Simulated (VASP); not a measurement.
# MgBe (Pm-3m) in VASP: notebook

MgBe is run at these levels: PBE; tasks: single point, relaxation of cell and atoms.

Everything below comes from runs of VASP 6.6.1. Logs are shortened: lines on timing, memory, paths and dates and some standing lists are left out, and cuts for length are marked.

## (1) The cell of the first run

It takes space group Pm-3m (No. 221, cubic). The conventional cell has a = 3.085 Å, b = 3.085 Å, c = 3.085 Å, α = 90.00°, β = 90.00°, γ = 90.00°. Within 3.5 Å of Mg (site symmetry m-3m) lie 8 Be at 2.67 Å and 6 Mg at 3.09 Å. Within 3.5 Å of Be (site symmetry m-3m) lie 8 Mg at 2.67 Å and 6 Be at 3.09 Å.

## (2) Single point, PBE

Contents of INCAR:

```
SYSTEM = MgBe
ALGO = Normal
EDIFF = 1E-7
ENCUT = 520
GGA = PE
ISIF = 2
ISMEAR = -1
LASPH = .True.
LCHARG = .True.
LELF = .True.
LREAL = .False.
LVHAR = .True.
LWAVE = .False.
NBANDS = 9
NELM = 60
PREC = Accurate
SIGMA = 0.1
```

Contents of KPOINTS:

```
k-points
0
Gamma
  18 18 18
  0 0 0
```

Contents of POSCAR:

```
MgBe
1.0
    3.0854793228      0.0000000000      0.0000000000
    0.0000000000      3.0854793228      0.0000000000
    0.0000000000      0.0000000000      3.0854793228
Mg Be
1 1
Direct
    0.5000000000      0.5000000000      0.5000000000
    0.0000000000      0.0000000000      0.0000000000
```

Potentials or basis: VASP PAW PBE potentials, release 64 (Mg, Be).

The run is started by

```console
$ cat potpaw_PBE.64/Mg/POTCAR potpaw_PBE.64/Be/POTCAR > POTCAR
$ mpirun -np 1 vasp_std > vasp.out
```

OUTCAR:

```text
SYSTEM = MgBe
   EDIFF = 1E-7
   ENCUT = 520
   GGA = PE
   ISIF = 2
   ISMEAR = -1
   LASPH = .True.
   LREAL = .False.
   NELM = 60
   PREC = Accurate

 ion  position               nearest neighbor table
   1  0.500  0.500  0.500-   2 2.67   2 2.67   2 2.67   2 2.67   2 2.67   2 2.67   2 2.67   2 2.67

   2  0.000  0.000  0.000-   1 2.67   1 2.67   1 2.67   1 2.67   1 2.67   1 2.67   1 2.67   1 2.67

  LATTYP: Found a simple cubic cell.
 ALAT       =     3.0854793228

  Lattice vectors:

 A1 = (   3.0854793228,   0.0000000000,   0.0000000000)
 A2 = (   0.0000000000,   3.0854793228,   0.0000000000)
 A3 = (   0.0000000000,   0.0000000000,   3.0854793228)

Analysis of symmetry for initial positions (statically):
=====================================================================
 Subroutine PRICEL returns:
 Original cell was already a primitive cell.

 Routine SETGRP: Setting up the symmetry group for a
 simple cubic supercell.

 Subroutine GETGRP returns: Found 48 space group operations
 (whereof 48 operations were pure point group operations)
 out of a pool of 48 trial point group operations.

The static configuration has the point symmetry O_h .

Analysis of symmetry for dynamics (positions and initial velocities):
=====================================================================
 Subroutine PRICEL returns:
 Original cell was already a primitive cell.

 Routine SETGRP: Setting up the symmetry group for a
 simple cubic supercell.

 Subroutine GETGRP returns: Found 48 space group operations
 (whereof 48 operations were pure point group operations)
 out of a pool of 48 trial point group operations.

The dynamic configuration has the point symmetry O_h .

 Subroutine INISYM returns: Found 48 space group operations
 (whereof 48 operations are pure point group operations),
 and found     1 'primitive' translations

----------------------------------------------------------------------------------------

                                     Primitive cell

  volume of cell :      29.3743

  direct lattice vectors                    reciprocal lattice vectors
     3.085479323  0.000000000  0.000000000     0.324098753  0.000000000  0.000000000
     0.000000000  3.085479323  0.000000000     0.000000000  0.324098753  0.000000000
     0.000000000  0.000000000  3.085479323     0.000000000  0.000000000  0.324098753

  length of vectors
     3.085479323  3.085479323  3.085479323     0.324098753  0.324098753  0.324098753

  position of ions in fractional coordinates (direct lattice)
     0.500000000  0.500000000  0.500000000
     0.000000000  0.000000000  0.000000000

  ion indices of the primitive-cell ions
   primitive index   ion index
                 1           1
                 2           2

----------------------------------------------------------------------------------------

 KPOINTS: k-points

Automatic generation of k-mesh.
 Grid dimensions read from file:
 generate k-points for:   18   18   18

 Generating k-lattice:

  Cartesian coordinates                     Fractional coordinates (reciprocal lattice)
     0.018005486  0.000000000  0.000000000     0.055555556  0.000000000  0.000000000
     0.000000000  0.018005486  0.000000000     0.000000000  0.055555556  0.000000000
     0.000000000  0.000000000  0.018005486     0.000000000  0.000000000  0.055555556

  Length of vectors
     0.018005486  0.018005486  0.018005486

  Shift w.r.t. Gamma in fractional coordinates (k-lattice)
     0.000000000  0.000000000  0.000000000

 Subroutine IBZKPT returns following result:
 ===========================================

 Found    220 irreducible k-points:

 Following reciprocal coordinates:
            Coordinates               Weight
  0.000000  0.000000  0.000000      1.000000
  0.055556  0.000000  0.000000      6.000000
  0.111111  0.000000  0.000000      6.000000
  0.166667  0.000000  0.000000      6.000000
  0.222222  0.000000  0.000000      6.000000
  0.277778  0.000000  0.000000      6.000000
[... 16 lines left out ...]
  0.277778  0.111111  0.000000     24.000000
  0.333333  0.111111  0.000000     24.000000
 [... further k-points ...]
   k-points           NKPTS =    220   k-points in BZ     NKDIM =    220   number of bands    NBANDS=      9
   number of dos      NEDOS =    301   number of ions     NIONS =      2
   total plane-waves  NPLWV =  13824
   dimension x,y,z NGX =    24 NGY =   24 NGZ =   24
   dimension x,y,z NGXF=    48 NGYF=   48 NGZF=   48
   ions per type =               1   1
   NGX,Y,Z   is equivalent  to a cutoff of  12.93, 12.93, 12.93 a.u.
   NGXF,Y,Z  is equivalent  to a cutoff of  25.86, 25.86, 25.86 a.u.
 SYSTEM =  MgBe
   PREC   = accura    normal or accurate (medium, high low for compatibility)
   ISTART =      0    job   : 0-new  1-cont  2-samecut
   ICHARG =      2    charge: 1-file 2-atom 10-const
   ISPIN  =      1    spin polarized calculation?
   LNONCOLLINEAR =      F non collinear calculations
   LSORBIT =      F    spin-orbit coupling
   LASPH  =      T    aspherical Exc in radial PAW
   ENCUT  =  520.0 eV  38.22 Ry    6.18 a.u.   5.74  5.74  5.74*2*pi/ulx,y,z
   NELM   =     60;   NELMIN=  2; NELMDL= -5     # of ELM steps
   EDIFF  = 0.1E-06   stopping-criterion for ELM
   LREAL  =      F    real-space projection
   EDIFFG = 0.1E-05   stopping-criterion for IOM
   NSW    =      0    number of steps for IOM
   IBRION =     -1    ionic relax: 0-MD 1-quasi-New 2-CG
   NFREE  =      0    steps in history (QN), initial steepest desc. (CG)
   ISIF   =      2    stress and relaxation
   ISYM   =      2    0-nonsym 1-usesym 2-fastsym
   POTIM  = 0.5000    time-step for ionic-motion
   TEBEG  =    0.0;   TEEND  =   0.0 temperature during run
   PSTRESS=    0.0 pullay stress
   NELECT =       4.0000    total number of electrons
   NUPDOWN=      -1.0000    fix difference up-down
   EMIN   =  10.00;   EMAX   =-10.00  energy-range for DOS
   EFERMI =   0.00;   METHOD = LEGACY
   ISMEAR =    -1;   SIGMA  =   0.10  broadening in eV -4-tet -1-fermi 0-gaus
   EFERMI_NEDOS =   21; number of points for ismear=-14 and -15
   IALGO  =     38    algorithm
   IMIX   =      4    mixing-type and parameters
     AMIX     =   0.40;   BMIX     =  1.00
     AMIX_MAG =   1.60;   BMIX_MAG =  1.00
  volume/ion in A,a.u.               =      14.69        99.11
  Fermi-wavevector in a.u.,A,eV,Ry     =   0.842246  1.591614  9.651673  0.709378
  Thomas-Fermi vector in A             =   1.956921
   LORBIT       =      0    0 simple, 1 ext, 2 COOP (PROOUT), +10 PAW based schemes
   GGA     = PE    functional components
   LHFCALC =     F    Hartree Fock is set to
   AEXX    =    0.0000 exact exchange contribution
   IVDW    =     0    specifies the selected vdW correction
   LEPSILON=     F    determine dielectric tensor
   LRPA    =     F    only Hartree local field effects (RPA)
 non-spin polarized calculation
  energy-cutoff  :      520.00
  volume of cell :       29.37
 maximum number of plane-waves:       840
 NGX is ok and might be reduce to    24

 number of electron       4.0000000 magnetization

 Free energy of the ion-electron system (eV)
  ---------------------------------------------------
  ext. energy  EPLUGINS =         0.00000000
  ---------------------------------------------------
  free energy    TOTEN  =        -4.51411881 eV

  energy without entropy =       -4.49057031  energy(sigma->0) =       -4.50234456

 E-fermi :   3.9701     XC(G=0):  -9.3642

 val. band max:        3.9701081964   @ k =   0.2222   0.1111   0.0000
 cond. band min:       3.9818838503   @ k =   0.5000   0.5000   0.4444
 fundamental gap:      0.0117756539
 Fermi energy:         3.9701344919

 k-point     1 :       0.0000    0.0000    0.0000
  band No.  band energies     occupation
      1      -4.4681      2.00000
      2       7.9014      0.00000
      3       7.9014      0.00000
      4       7.9014      0.00000
      5      10.1101      0.00000
      6      10.1101      0.00000
      7      14.8968      0.00000
      8      21.2040      0.00000
      9      21.2040      0.00000

 k-point     2 :       0.0556    0.0000    0.0000
  band No.  band energies     occupation
      1      -4.4236      2.00000
      2       7.2845      0.00000
      3       7.9361      0.00000
      4       7.9361      0.00000
      5      10.1579      0.00000
      6      10.7236      0.00000
      7      14.9685      0.00000
      8      20.7628      0.00000
      9      20.8155      0.00000

 k-point     3 :       0.1111    0.0000    0.0000
  band No.  band energies     occupation
      1      -4.2904      2.00000
      2       6.1711      0.00000
      3       8.0390      0.00000
      4       8.0390      0.00000
      5      10.3015      0.00000
      6      11.7977      0.00000
      7      15.1984      0.00000
      8      19.8199      0.00000
      9      19.8199      0.00000

 k-point     4 :       0.1667    0.0000    0.0000
  band No.  band energies     occupation
      1      -4.0688      2.00000
      2       4.9981      0.00007
      3       8.2067      0.00000
      4       8.2067      0.00000
      5      10.5405      0.00000
      6      12.8108      0.00000
      7      15.6172      0.00000
      8      18.7460      0.00000
      9      18.7460      0.00000
[... 205 lines left out ...]
 k-point    22 :       0.2222    0.1111    0.0000
  band No.  band energies     occupation
      1      -3.5834      2.00000
      2       3.9701      1.00013
      3       6.9402      0.00000
      4       8.5736      0.00000
      5      11.9104      0.00000
      6      14.2418      0.00000
      7      15.1851      0.00000
      8      17.3848      0.00000
      9      17.8014      0.00000

 k-point    23 :       0.2778    0.1111    0.0000
  band No.  band energies     occupation
      1      -3.1881      2.00000
      2       2.8970      1.99996
      3       7.2566      0.00000
      4       8.8469      0.00000
      5      12.1945      0.00000
      6      14.1522      0.00000
      7      15.2781      0.00000
      8      16.8365      0.00000
      9      17.3875      0.00000

 k-point    24 :       0.3333    0.1111    0.0000
  band No.  band energies     occupation
      1      -2.7074      2.00000
      2       1.8774      2.00000
      3       7.6292      0.00000
      4       9.1448      0.00000
      5      12.2896      0.00000
      6      13.8033      0.00000
      7      15.6608      0.00000
      8      15.9769      0.00000
      9      17.1074      0.00000

 [... further k-points ...]

------------------------ aborting loop because EDIFF is reached ----------------------------------------

  FORCE on cell =-STRESS in cart. coord.  units (eV):
  Direction    XX          YY          ZZ          XY          YZ          ZX
  --------------------------------------------------------------------------------------
  -------------------------------------------------------------------------------------
  Total       -0.0162075     -0.0162075     -0.0162075      0.0000000      0.0000000     -0.0000000
  in kB       -0.8840140     -0.8840140     -0.8840140      0.0000000      0.0000000     -0.0000000
  external PRESSURE =      -0.8840140 kB  Pullay stress =       0.0000000 kB

 VOLUME and BASIS-vectors are now :
 -----------------------------------------------------------------------------
  energy-cutoff  :      520.00
  volume of cell :       29.37
      direct lattice vectors                 reciprocal lattice vectors
     3.085479323  0.000000000  0.000000000     0.324098753  0.000000000  0.000000000
     0.000000000  3.085479323  0.000000000     0.000000000  0.324098753  0.000000000
     0.000000000  0.000000000  3.085479323     0.000000000  0.000000000  0.324098753

 POSITION                                       TOTAL-FORCE (eV/Angst)
 -----------------------------------------------------------------------------------
      1.54274      1.54274      1.54274         0.000000      0.000000      0.000000
      0.00000      0.00000      0.00000         0.000000      0.000000      0.000000
 -----------------------------------------------------------------------------------
    total drift:                               -0.000000      0.000000      0.000000

  FREE ENERGIE OF THE ION-ELECTRON SYSTEM (eV)
  ---------------------------------------------------
  free  energy   TOTEN  =        -4.5141188128 eV

  energy  without entropy=       -4.4905703068  energy(sigma->0) =       -4.50234456
```

Run time: 18 s. Hardware: 1 thread of Intel Xeon 8481C, shared host; peak memory 0.19 GiB.

What came out:

```
Free energy            : -4.5141 eV
Pressure               : -0.1 GPa
Band gap on the k mesh : zero (bands 2 and 3 overlap by 5.23 eV)
```

Levels at points of the mesh, in eV from the Fermi level:
```tsv
k point	band 1	band 2	band 3	band 4	band 5	band 6	band 7
(0.00, 0.00, 0.00)	-8.44	3.93	3.93	3.93	6.14	6.14	10.93
(0.50, 0.00, 0.00)	-4.93	-4.88	5.61	5.61	9.46	10.54	10.54
(0.50, 0.50, 0.00)	-2.24	-2.24	-1.30	0.77	7.46	12.51	12.51
(0.50, 0.50, 0.50)	0.18	0.18	0.18	3.01	3.01	3.01	3.15
```

## (3) Single point, PBE

Contents of INCAR:

```
SYSTEM = MgBe
PREC = Accurate
ENCUT = 520
EDIFF = 1E-6
ISMEAR = 0
SIGMA = 0.1
LREAL = .False.
LASPH = .True.
NELM = 60
ALGO = Fast
ISIF = 2
LWAVE = .False.
LCHARG = .True.
GGA = PE
LELF = .True.
LVHAR = .True.
NBANDS = 9
```

Contents of KPOINTS:

```
regular mesh
0
Gamma
  18 18 18
  0 0 0
```

POSCAR is that of step 2.

Potentials or basis: VASP PAW PBE potentials, release 64 (Mg, Be).

The run is started by

```console
$ cat potpaw_PBE.64/Mg/POTCAR potpaw_PBE.64/Be/POTCAR > POTCAR
$ mpirun -np 1 vasp_std > vasp.out
```

OUTCAR:

```text
SYSTEM = MgBe
   PREC = Accurate
   ENCUT = 520
   EDIFF = 1E-6
   ISMEAR = 0
   LREAL = .False.
   LASPH = .True.
   NELM = 60
   ISIF = 2
   GGA = PE

 ion  position               nearest neighbor table
   1  0.500  0.500  0.500-   2 2.67   2 2.67   2 2.67   2 2.67   2 2.67   2 2.67   2 2.67   2 2.67

   2  0.000  0.000  0.000-   1 2.67   1 2.67   1 2.67   1 2.67   1 2.67   1 2.67   1 2.67   1 2.67

  LATTYP: Found a simple cubic cell.
 ALAT       =     3.0854793228

  Lattice vectors:

 A1 = (   3.0854793228,   0.0000000000,   0.0000000000)
 A2 = (   0.0000000000,   3.0854793228,   0.0000000000)
 A3 = (   0.0000000000,   0.0000000000,   3.0854793228)

Analysis of symmetry for initial positions (statically):
=====================================================================
 Subroutine PRICEL returns:
 Original cell was already a primitive cell.

 Routine SETGRP: Setting up the symmetry group for a
 simple cubic supercell.

 Subroutine GETGRP returns: Found 48 space group operations
 (whereof 48 operations were pure point group operations)
 out of a pool of 48 trial point group operations.

[... 171 lines left out ...]
 k-point     1 :       0.0000    0.0000    0.0000
  band No.  band energies     occupation
      1      -4.4680      2.00000
      2       7.9016      0.00000
      3       7.9016      0.00000
      4       7.9016      0.00000
      5      10.1100      0.00000
      6      10.1100      0.00000
      7      14.8969      0.00000
      8      21.2041      0.00000
      9      21.2041      0.00000
[... 265 lines left out ...]
 k-point    24 :       0.3333    0.1111    0.0000
  band No.  band energies     occupation
      1      -2.7074      2.00000
      2       1.8775      2.00000
      3       7.6294      0.00000
      4       9.1450      0.00000
      5      12.2895      0.00000
      6      13.8033      0.00000
      7      15.6608      0.00000
      8      15.9768      0.00000
      9      17.1076      0.00000

 [... further k-points ...]

------------------------ aborting loop because EDIFF is reached ----------------------------------------

  FORCE on cell =-STRESS in cart. coord.  units (eV):
  Direction    XX          YY          ZZ          XY          YZ          ZX
  --------------------------------------------------------------------------------------
  -------------------------------------------------------------------------------------
  Total       -0.0188364     -0.0188364     -0.0188364     -0.0000000     -0.0000000      0.0000000
  in kB       -1.0274018     -1.0274018     -1.0274018     -0.0000000     -0.0000000      0.0000000
  external PRESSURE =      -1.0274018 kB  Pullay stress =       0.0000000 kB

 VOLUME and BASIS-vectors are now :
 -----------------------------------------------------------------------------
  energy-cutoff  :      520.00
  volume of cell :       29.37
      direct lattice vectors                 reciprocal lattice vectors
     3.085479323  0.000000000  0.000000000     0.324098753  0.000000000  0.000000000
     0.000000000  3.085479323  0.000000000     0.000000000  0.324098753  0.000000000
     0.000000000  0.000000000  3.085479323     0.000000000  0.000000000  0.324098753

 POSITION                                       TOTAL-FORCE (eV/Angst)
 -----------------------------------------------------------------------------------
      1.54274      1.54274      1.54274         0.000000      0.000000      0.000000
      0.00000      0.00000      0.00000         0.000000      0.000000      0.000000
 -----------------------------------------------------------------------------------
    total drift:                               -0.000000      0.000000      0.000000

  FREE ENERGIE OF THE ION-ELECTRON SYSTEM (eV)
  ---------------------------------------------------
  free  energy   TOTEN  =        -4.5038166021 eV

  energy  without entropy=       -4.5000600048  energy(sigma->0) =       -4.50193830
```

Run time: 29 s. Hardware: 1 thread of Intel Xeon 8481C, shared host; peak memory 0.19 GiB.

Results:

```
Free energy            : -4.5038 eV
Pressure               : -0.1 GPa
Band gap on the k mesh : zero (bands 2 and 3 overlap by 5.23 eV)
```

## (4) Relaxation of cell and atoms, PBE

This run uses another cell than the first one, of 14.52 Å³/atom.

Contents of INCAR:

```
ALGO = Normal ; EDIFF = 1E-7
EDIFFG = -0.01 ; ENCUT = 600
GGA = PE ; IBRION = 2
ISIF = 3 ; ISMEAR = 0
LASPH = True ; LCHARG = False
LREAL = False ; LWAVE = False
NELM = 100 ; NSW = 100
PREC = Accurate ; SIGMA = 0.1
```

Contents of KPOINTS:

```
k-points
0
Gamma
  18 18 18
```

Contents of POSCAR:

```
MgBe
1.0
    3.0739150740      0.0000000000      0.0000000000
    0.0000000000      3.0739150740      0.0000000000
    0.0000000000      0.0000000000      3.0739150740
Mg Be
1 1
Direct
    0.5000000000      0.5000000000      0.5000000000
    0.0000000000      0.0000000000      0.0000000000
```

The run is started by

```console
$ cat potpaw_PBE.64/Mg/POTCAR potpaw_PBE.64/Be/POTCAR > POTCAR
$ mpirun -np 1 vasp_std > vasp.out
```

Wall time 1.7 min (1 thread of Intel Xeon 8481C, shared host); peak memory 0.21 GiB.

It converged, with:

| Item | Value |
| --- | --- |
| Free energy | -4.5039 eV |
| Relaxed volume | 14.64 Å³/atom |
| Relaxed cell | a = 3.082 Å, b = 3.082 Å, c = 3.082 Å, α = 90.00°, β = 90.00°, γ = 90.00° |
| Space group after relaxing (to 0.1 Å) | Pm-3m (No. 221) |
| Energy gained by relaxing | 0.3 meV/atom |
| Ionic steps | 2 |
| Pressure after relaxing | 0.1 GPa |
| Band gap on the k mesh | zero (bands 2 and 3 overlap by 5.24 eV) |

The path:
```
step  energy change (eV)  largest force (eV/Å)  pressure (GPa)  volume (Å³)
   1              0.0000                0.0000            0.61        29.05
   2             -0.0005                0.0000            0.10        29.28
```

Final structure:
```
Mg Be
1.0
     3.08209    0.00000    0.00000
     0.00000    3.08209    0.00000
     0.00000    0.00000    3.08209
Mg Be
1 1
Direct
  0.50000 0.50000 0.50000
  0.00000 0.00000 0.00000
```

Levels at points of the mesh, in eV from the Fermi level:
```
           k point  band 1  band 2  band 3  band 4  band 5  band 6
(0.00, 0.00, 0.00)   -8.47    3.92    3.92    3.92    6.13    6.13
(0.50, 0.00, 0.00)   -4.96   -4.90    5.60    5.60    9.45   10.55
(0.50, 0.50, 0.00)   -2.27   -2.27   -1.32    0.75    7.46   12.53
(0.50, 0.50, 0.50)    0.16    0.16    0.16    3.00    3.00    3.00
```

## (5) Overview

```tsv
task	cell	cutoff (eV)	smearing	gap on the mesh (eV)	pressure (GPa)
single point	a = 3.085 Å, 2 atoms	520	fermi-dirac 0.1 eV	none	-0.1
single point	a = 3.085 Å, 2 atoms	520	gaussian 0.1 eV	none	-0.1
relaxation of cell and atoms	relaxed from a = 3.074 Å, 2 atoms	600	gaussian 0.1 eV	none	0.1
```

Alike in all rows: level PBE; potentials or basis VASP PAW PBE potentials, release 64 (Mg, Be); no spin polarisation; k mesh 18 × 18 × 18.

Absolute energies hang on the potentials; compare differences alone.

The gap in the log of VASP goes by the Fermi energy; the results here count the filled bands.